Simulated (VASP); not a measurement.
# HfPt15S32 in VASP: single point with PBEsol

Aim: the single point of HfPt15S32 with PBEsol.

All numbers are computed with VASP 6.6.1; they aren't measurements. Logs are shortened: lines on timing, memory, paths and dates and some standing lists are left out, and cuts for length are marked.

### Step 1. The cell of the first run

The cell holds a slab with vacuum, 48 atoms: a = 14.144 Å, b = 14.144 Å, c = 18.000 Å, α = 90.00°, β = 90.00°, γ = 120.00°.

### Step 2. Single point, PBEsol

Contents of INCAR:

```
SYSTEM = HfPt15S32
PREC = Accurate
ENCUT = 400
EDIFF = 1E-6
ISMEAR = -1
SIGMA = 0.05
LREAL = Auto
LASPH = .TRUE.
NELM = 120
ALGO = Normal
ISIF = 2
LWAVE = .FALSE.
LCHARG = .FALSE.
GGA = PS
NBANDS = 206
GGA_COMPAT = .FALSE.
NELMDL = -8
```

Contents of KPOINTS:

```
Automatic mesh
0
G
  1 1 1
  0 0 0
```

Contents of POSCAR:

```
HfPt15S32
1.0
   14.1435240000      0.0000000000      0.0000000000
   -7.0717600000     12.2486520000      0.0000000000
    0.0000000000      0.0000000000     18.0000000000
Pt Hf S
15 1 32
Direct
    0.9992940000      0.9990790000      0.5000290000
    0.0000190000      0.2496540000      0.5009120000
    0.0004300000      0.4995880000      0.5001990000
    0.9996040000      0.7494450000      0.4993670000
    0.2498720000      0.9998960000      0.4994120000
    0.2497760000      0.2498450000      0.5009400000
    0.2512570000      0.4999130000      0.4991720000
    0.2499860000      0.7496130000      0.4990770000
    0.4998020000      0.9994910000      0.5000590000
    0.4997720000      0.2510100000      0.5000120000
    0.4997810000      0.7487390000      0.4999180000
    0.7496450000      0.9994440000      0.5010060000
    0.7497130000      0.2498240000      0.5006380000
    0.7497120000      0.4998470000      0.4994270000
    0.7484990000      0.7486240000      0.5010130000
    0.4976420000      0.5173080000      0.4999170000
    0.0829080000      0.1653420000      0.5683750000
    0.0863170000      0.4175880000      0.5675590000
    0.0838010000      0.6670750000      0.5669260000
    0.0831620000      0.9160840000      0.5672070000
    0.3332870000      0.1662900000      0.5675290000
    0.3239430000      0.4114960000      0.5756570000
    0.3329610000      0.6661710000      0.5673100000
    0.3325870000      0.9160110000      0.5669580000
    0.5824200000      0.1663790000      0.5678280000
    0.5851880000      0.4158010000      0.5702010000
    0.5898670000      0.6814180000      0.5807610000
    0.5818310000      0.9141850000      0.5679120000
    0.8330630000      0.1663080000      0.5688100000
    0.8330850000      0.4171210000      0.5677920000
    0.8331790000      0.6657810000      0.5675840000
    0.8327600000      0.9150390000      0.5683760000
    0.1667320000      0.0842370000      0.4325000000
    0.1664150000      0.3323280000      0.4326550000
    0.1669570000      0.5819690000      0.4318440000
    0.1664410000      0.8329710000      0.4313020000
    0.4171850000      0.0836430000      0.4322330000
    0.4138900000      0.3295760000      0.4294420000
    0.4092090000      0.5918140000      0.4184810000
    0.4177410000      0.8323770000      0.4320300000
    0.6669100000      0.0831780000      0.4330530000
    0.6663430000      0.3329810000      0.4326800000
    0.6743690000      0.5866470000      0.4256820000
    0.6667800000      0.8330410000      0.4327360000
    0.9159180000      0.0831850000      0.4333250000
    0.9165600000      0.3327210000      0.4330070000
    0.9167470000      0.5822080000      0.4320120000
    0.9134740000      0.8311980000      0.4327330000
```

Potentials or basis: VASP PAW PBE potentials, release 64 (Pt, Hf_pv, S).

The run is started by

```bash
> cat potpaw_PBE.64/Pt/POTCAR potpaw_PBE.64/Hf_pv/POTCAR potpaw_PBE.64/S/POTCAR > POTCAR
> mpirun -np 1 vasp_gam > vasp.out
```

OUTCAR:

```text
SYSTEM = HfPt15S32
   PREC = Accurate
   ENCUT = 400
   EDIFF = 1E-6
   ISMEAR = -1
   LREAL = Auto
   LASPH = .TRUE.
   NELM = 120
   ISIF = 2
   GGA = PS
   NELMDL = -8

 ion  position               nearest neighbor table
   1  0.999  0.999  0.500-  20 2.37  45 2.38  17 2.38  32 2.38  33 2.38  48 2.39
   2  0.000  0.250  0.501-  45 2.37  46 2.38  34 2.38  17 2.38  18 2.38  29 2.38
   3  0.000  0.500  0.500-  46 2.37  19 2.38  47 2.38  35 2.38  30 2.38  18 2.39
   4  1.000  0.749  0.499-  19 2.38  20 2.38  31 2.38  47 2.38  48 2.38  36 2.38
   5  0.250  1.000  0.499-  24 2.38  21 2.38  20 2.38  33 2.38  37 2.38  36 2.38
   6  0.250  0.250  0.501-  21 2.37  33 2.37  34 2.37  17 2.38  38 2.39  22 2.40  16 3.65
   7  0.251  0.500  0.499-  18 2.37  35 2.37  34 2.38  23 2.38  22 2.41  39 2.43  16 3.37
   8  0.250  0.750  0.499-  19 2.37  24 2.38  23 2.38  36 2.38  40 2.38  35 2.38
   9  0.500  0.999  0.500-  41 2.38  24 2.38  37 2.38  25 2.38  40 2.39  28 2.39
  10  0.500  0.251  0.500-  42 2.37  21 2.37  26 2.38  38 2.38  25 2.39  37 2.39
  11  0.500  0.749  0.500-  28 2.37  40 2.37  44 2.38  23 2.38  27 2.42  39 2.42  16 3.26
  12  0.750  0.999  0.501-  45 2.37  41 2.38  44 2.38  29 2.38  28 2.38  32 2.38
  13  0.750  0.250  0.501-  41 2.38  42 2.38  46 2.38  30 2.38  25 2.38  29 2.38
  14  0.750  0.500  0.499-  42 2.37  31 2.37  30 2.38  47 2.38  26 2.38  43 2.39
  15  0.748  0.749  0.501-  48 2.37  32 2.37  31 2.38  44 2.38  43 2.41  27 2.42  16 3.42
  16  0.498  0.517  0.500-  39 2.48  27 2.49  22 2.54  43 2.56  38 2.63  26 2.64  11 3.26   7 3.37
                            15 3.42   6 3.65
  17  0.083  0.165  0.568-   6 2.38   1 2.38   2 2.38
  18  0.086  0.418  0.568-   7 2.37   2 2.38   3 2.39
  19  0.084  0.667  0.567-   8 2.37   4 2.38   3 2.38
  20  0.083  0.916  0.567-   1 2.37   4 2.38   5 2.38
  21  0.333  0.166  0.568-   6 2.37  10 2.37   5 2.38
  22  0.324  0.411  0.576-   6 2.40   7 2.41  16 2.54
[... 24 lines left out ...]
  47  0.917  0.582  0.432-   3 2.38  14 2.38   4 2.38
  48  0.913  0.831  0.433-  15 2.37   4 2.38   1 2.39

  LATTYP: Found a hexagonal cell.
 ALAT       =    14.1435240000
 C/A-ratio  =     1.2726672645

  Lattice vectors:

 A1 = (  14.1435240000,   0.0000000000,   0.0000000000)
 A2 = (  -7.0717600000,  12.2486520000,   0.0000000000)
 A3 = (   0.0000000000,   0.0000000000,  18.0000000000)

Analysis of symmetry for initial positions (statically):
=====================================================================
 Subroutine PRICEL returns:
 Original cell was already a primitive cell.

 Routine SETGRP: Setting up the symmetry group for a
 hexagonal supercell.

 Subroutine GETGRP returns: Found  1 space group operations
 (whereof  1 operations were pure point group operations)
 out of a pool of 24 trial point group operations.
[... 191 lines left out ...]
   POTIM  = 0.5000    time-step for ionic-motion
   TEBEG  =    0.0;   TEEND  =   0.0 temperature during run
   PSTRESS=    0.0 pullay stress
   NELECT =     352.0000    total number of electrons
   NUPDOWN=      -1.0000    fix difference up-down
   EMIN   =  10.00;   EMAX   =-10.00  energy-range for DOS
   EFERMI =   0.00;   METHOD = LEGACY
   ISMEAR =    -1;   SIGMA  =   0.05  broadening in eV -4-tet -1-fermi 0-gaus
   EFERMI_NEDOS =   21; number of points for ismear=-14 and -15
   IALGO  =     38    algorithm
   IMIX   =      4    mixing-type and parameters
     AMIX     =   0.40;   BMIX     =  1.00
     AMIX_MAG =   1.60;   BMIX_MAG =  1.00
  volume/ion in A,a.u.               =      64.96       438.40
  Fermi-wavevector in a.u.,A,eV,Ry     =   0.791194  1.495140  8.517080  0.625988
  Thomas-Fermi vector in A             =   1.896686
   LORBIT       =      0    0 simple, 1 ext, 2 COOP (PROOUT), +10 PAW based schemes
   GGA     = PS    functional components
   LHFCALC =     F    Hartree Fock is set to
   AEXX    =    0.0000 exact exchange contribution
   IVDW    =     0    specifies the selected vdW correction
   LEPSILON=     F    determine dielectric tensor
   LRPA    =     F    only Hartree local field effects (RPA)
 non-spin polarized calculation
  energy-cutoff  :      400.00
  volume of cell :     3118.30
 maximum number of plane-waves:     28272
 NGX is ok and might be reduce to    96
   NGX = 47   NGY = 47   NGZ = 59

 number of electron     351.9999941 magnetization

 Free energy of the ion-electron system (eV)
  ---------------------------------------------------
  ext. energy  EPLUGINS =         0.00000000
  ---------------------------------------------------
  free energy    TOTEN  =      -276.87213167 eV

  energy without entropy =     -276.87212979  energy(sigma->0) =     -276.87213073

 E-fermi :  -2.0145     XC(G=0):  -3.6397

 val. band max:       -2.7479103820   @ k =   0.0000   0.0000   0.0000
 cond. band min:      -1.2498104082   @ k =   0.0000   0.0000   0.0000
 fundamental gap:      1.4980999738
 Fermi energy:        -2.0144658465

 k-point     1 :       0.0000    0.0000    0.0000
  band No.  band energies     occupation
      1     -33.1003      2.00000
      2     -33.0739      2.00000
      3     -33.0233      2.00000
      4     -17.0920      2.00000
      5     -16.4367      2.00000
      6     -16.4281      2.00000
[... 180 lines left out ...]
    187      -0.7818      0.00000
    188      -0.7680      0.00000
 [bands above 188 left out]

------------------------ aborting loop because EDIFF is reached ----------------------------------------

  FORCE on cell =-STRESS in cart. coord.  units (eV):
  Direction    XX          YY          ZZ          XY          YZ          ZX
  --------------------------------------------------------------------------------------
  -------------------------------------------------------------------------------------
  Total       -5.7563431     -5.7676104     -1.3752382      0.0887554     -0.0152669     -0.0494692
  in kB       -2.9575958     -2.9633849     -0.7065942      0.0456023     -0.0078441     -0.0254172
  external PRESSURE =      -2.2091916 kB  Pullay stress =       0.0000000 kB

 VOLUME and BASIS-vectors are now :
 -----------------------------------------------------------------------------
  energy-cutoff  :      400.00
  volume of cell :     3118.30
      direct lattice vectors                 reciprocal lattice vectors
    14.143524000  0.000000000  0.000000000     0.070703737  0.040820807  0.000000000
    -7.071760000 12.248652000  0.000000000     0.000000000  0.081641637  0.000000000
     0.000000000  0.000000000 18.000000000     0.000000000  0.000000000  0.055555556

 POSITION                                       TOTAL-FORCE (eV/Angst)
 -----------------------------------------------------------------------------------
      7.06829     12.23737      9.00052         0.005640     -0.000908     -0.000486
     -1.76522      3.05792      9.01642        -0.002851      0.003420     -0.001836
     -3.52688      6.11928      9.00358        -0.004599     -0.008111      0.011429
      8.83803      9.17969      8.98861        -0.000796      0.001683      0.004874
     -3.53695     12.24738      8.98942         0.006150      0.004138      0.006020
      1.76587      3.06026      9.01692         0.004159     -0.000290     -0.006259
[... 40 lines left out ...]
      8.84880      7.13126      7.77622         0.003947      0.006569      0.014662
      7.04171     10.18106      7.78919         0.001408     -0.000848      0.020587
 -----------------------------------------------------------------------------------
    total drift:                                0.007418      0.014409     -0.006093

  FREE ENERGIE OF THE ION-ELECTRON SYSTEM (eV)
  ---------------------------------------------------
  free  energy   TOTEN  =      -276.8721316710 eV

  energy  without entropy=     -276.8721297948  energy(sigma->0) =     -276.87213073
```

It took 20 min on 1 thread of AMD EPYC 7R43 (Zen 3), shared host; peak memory 1.8 GiB.

What came out:

```yaml
Free_energy: -276.8721 eV
Largest_force: 0.041 eV/Å
Band_gap_on_the_k_mesh: 1.50 eV
```

Forces in eV/Å, atoms in the order of the input:
```
Pt   0.006 -0.001  0.000
Pt  -0.003  0.003 -0.002
Pt  -0.005 -0.008  0.011
Pt  -0.001  0.002  0.005
Pt   0.006  0.004  0.006
Pt   0.004  0.000 -0.006
Pt  -0.007 -0.002  0.004
Pt  -0.002  0.001 -0.001
Pt  -0.003  0.008  0.000
Pt   0.003 -0.013 -0.001
Pt  -0.012  0.017 -0.004
Pt  -0.005  0.000 -0.001
Pt   0.000  0.002  0.000
Pt   0.003 -0.004  0.004
Pt   0.004  0.006  0.002
Hf   0.024 -0.024  0.004
S   -0.005 -0.003 -0.023
S    0.001  0.001 -0.029
S    0.001  0.001 -0.026
S   -0.006 -0.004 -0.022
S   -0.005  0.004 -0.021
S    0.013  0.001 -0.024
S   -0.003  0.006 -0.021
S    0.008 -0.004 -0.020
S    0.004  0.001 -0.023
S   -0.016  0.002 -0.034
S   -0.005 -0.016 -0.029
S   -0.003 -0.003 -0.022
S    0.002  0.002 -0.020
S   -0.009  0.005 -0.033
S   -0.004  0.004 -0.020
S    0.004  0.003 -0.028
S   -0.003  0.001  0.027
S   -0.003  0.001  0.020
S   -0.002 -0.001  0.021
S   -0.001  0.001  0.022
S   -0.002 -0.001  0.023
S    0.004  0.020  0.036
S    0.012 -0.009  0.036
S    0.006 -0.003  0.028
S    0.004 -0.008  0.026
S    0.002  0.002  0.018
S   -0.007 -0.008  0.022
S   -0.002  0.005  0.022
S   -0.004 -0.001  0.020
S    0.001  0.005  0.020
S    0.004  0.007  0.015
S    0.001 -0.001  0.021
```

Levels at points of the mesh, in eV from the valence-band top:
| k point | band 173 | band 174 | band 175 | band 176 | band 177 | band 178 | band 179 | band 180 |
| --- | --- | --- | --- | --- | --- | --- | --- | --- |
| (0.00, 0.00, 0.00) | -0.33 | -0.22 | -0.06 | 0.00 | 1.50 | 1.53 | 1.53 | 1.59 |

Caveat: the k points lie up to 0.51 Å⁻¹ apart; there is no dipole correction, which matters where the two faces differ; the PAW data sets were made with another functional, which shifts forces and pressure a little; spin-orbit coupling is left out, which moves the levels of the heavy elements.
